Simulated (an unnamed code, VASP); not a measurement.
## B2Pb2O: VASP beside the unnamed code

```xyz
5
Lattice="3.0084 0.0000 0.0000 0.0000 3.0084 0.0000 0.0000 0.0000 8.5248" Properties=species:S:1:pos:R:3 pbc="T T T"
B     1.5042    0.0000    4.2624
B     0.0000    1.5042    4.2624
Pb    1.5042    1.5042    6.8421
Pb    1.5042    1.5042    1.6827
O     0.0000    0.0000    0.0000
```

Change from the starting cell: species swapped into the BaAs2Pd2 type (P4/mmm, No. 123).

Alike in both runs: functional PBE; k mesh 4 × 4 × 4; occupations gaussian, width 0.1 eV; no spin polarisation.

The unnamed code relaxed the structure, and its values are those at the end. VASP's run is a single point on that final structure, the one shown.

```csv
,VASP,unnamed code
version,VASP 6.6.1,unnamed code
potentials or method,"VASP PAW PBE potentials, release 64 (B, Pb_d, O)","scalar-relativistic, plane waves, PAW"
plane-wave cutoff (eV),520,420
valence electrons in the cell,40,40
```

|  | VASP | unnamed code | unnamed code less VASP |
| --- | --- | --- | --- |
| gap on the k mesh at the Fermi level (eV) | none | none | - |
| pressure (GPa) | -0.1 | 0.0 | +0.06 |

A gap of «none» marks a metal or a gap that the smearing closes.

The k mesh is coarse, so the values compare programs but aren't converged. Neither program's run includes spin-orbit coupling.

Time and hardware:

|  | VASP | unnamed code |
| --- | --- | --- |
| wall time | not given | 60 s |
| run on | 1 core | 1 thread |
| processor | virtual AMD Turin | Arm Neoverse V1 |
| launch command | `mpirun -np 1 vasp_std > vasp.out` | `dft run input.yaml --threads 1 --pin off --max-ram 2048MiB --backend cpu --events-out ev --progress --plain --runs-dir out` |

Each time is that of a single run on a host shared with other jobs, which can slow it. The unnamed code's time covers its whole relaxation, of 22 steps. The unnamed code was a development build. These times show the scale of the cost.
